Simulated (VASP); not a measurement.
NaH, 2 atoms in the cell. The structure is cubic, space group Fm-3m (No. 225). The conventional cell has a = 4.795 Å, b = 4.795 Å, c = 4.795 Å, α = 90.00°, β = 90.00°, γ = 90.00°. Within 3.2 Å of Na (site symmetry m-3m) lie 6 H at 2.40 Å. Within 3.2 Å of H (site symmetry m-3m) lie 6 Na at 2.40 Å. 

* Program: VASP 6.6.1
* Task: single point
* Functional: PBE
* Potentials or basis: VASP PAW PBE potentials, release 64 (Na_pv, H)
* Cutoff: 500 eV
* k mesh: 4 × 4 × 4
* Occupations: gaussian, width 0.01 eV
* Spin: no spin polarisation
* Dipole correction: no
* Further INCAR settings: ALGO = Normal; EDIFF = 1e-06; NBANDS = 11

Potentials or basis: VASP PAW PBE potentials, release 64 (Na_pv, H).

Command:

```console
$ cat potpaw_PBE.64/Na_pv/POTCAR potpaw_PBE.64/H/POTCAR > POTCAR
$ mpirun -np 1 vasp_std > vasp.out
```

Hardware: 1 thread of Intel Xeon 8259CL (shared host).

Problem. How long does it take, and how much memory?

Solution. It took 8.6 s on 1 thread of Intel Xeon 8259CL, on a shared host, peak memory 0.14 GiB. Counts: scf iterations 12, k points 8.
